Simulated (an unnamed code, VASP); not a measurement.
Rb: VASP beside the unnamed code

File POSCAR:

```
Rb
1.0
   -2.8677202310      2.8677202310      2.8677202310
    2.8677202310     -2.8677202310      2.8677202310
    2.8677202310      2.8677202310     -2.8677202310
Rb
1
Direct
    0.0000000000      0.0000000000      0.0000000000
```

File INCAR.step1:

```
PREC = Accurate ; ENCUT = 520
ISMEAR = 0 ; SIGMA = 0.03
LREAL = F ; LASPH = T
NELM = 100 ; NBANDS = 10
GGA = PE ; ALGO = Normal
EDIFF = 1E-4 ; LWAVE = T
LCHARG = F
```

INCAR.step2

```
PREC = Accurate ; ENCUT = 520
EDIFF = 1E-6 ; ISMEAR = 0
SIGMA = 0.03 ; LREAL = F
LASPH = T ; NELM = 100
ALGO = Normal ; ISIF = 2
LWAVE = F ; LCHARG = F
METAGGA = R2SCAN ; LMIXTAU = T
NBANDS = 10 ; ISTART = 1
```

File KPOINTS:

```
Automatic mesh
0
Gamma
  8 8 8
```

Input for the unnamed code:

```yaml
crystal:
  lattice:
    - [-2.867720231, 2.867720231, 2.867720231]
    - [2.867720231, -2.867720231, 2.867720231]
    - [2.867720231, 2.867720231, -2.867720231]
  atoms:
    - { symbol: Rb, position: [0.0, 0.0, 0.0] }
hamiltonian:
  xc: r2scan
  pseudopotentials:
    kind: paw
    paw:
      Rb: "pseudopotentials/Rb.paw"
basis:
  ecutwfc: 500
  fft_grid_basis: typed
kpoints:
  mp_grid: { grid: [8, 8, 8], shift: [0, 0, 0] }
magnetization:
  spin_polarized: false
scf:
  occupations: { method: gaussian, width: 0.03 }
  lower_state_search: "off"
output:
  stress: true
  write_density: true
  write_potential: true
  elf: true
  volumetric_format: npy
```

Alike in both runs: task single point; functional r2SCAN; k mesh 8 × 8 × 8; occupations gaussian, width 0.03 eV; no spin polarisation.

|  | VASP | unnamed code |
| --- | --- | --- |
| version | VASP 6.6.1 | unnamed code |
| potentials or method | VASP PAW PBE potentials, release 64 (Rb_sv) | plane waves (500 eV) with PAW, scalar-relativistic |
| plane-wave cutoff (eV) | 520 | 500 |
| valence electrons in the cell | 9 | 9 |

|  | VASP | unnamed code | unnamed code less VASP |
| --- | --- | --- | --- |
| pressure (GPa) | 0.0 | 0.0 | -0.01 |

VASP's potentials were made for PBE, not for r2SCAN.

Cost of the runs:

|  | VASP | unnamed code |
| --- | --- | --- |
| wall time | not given | 3.2 s |
| run on | 1 core | 2 threads |
| processor | Intel Xeon 6975P-C (Granite Rapids) | Arm Neoverse V1 |
| launch command | `mpirun -np 1 vasp_std > vasp.out` | `dft run input.yaml --threads 2 --pin off --max-ram 5120MiB --backend cpu --events-out ev --progress --plain --runs-dir out` |

Each time is that of a single run on a shared host, so it is rough. A time includes anything else that the run computed. The unnamed code was a development build. These times show the scale of the cost.
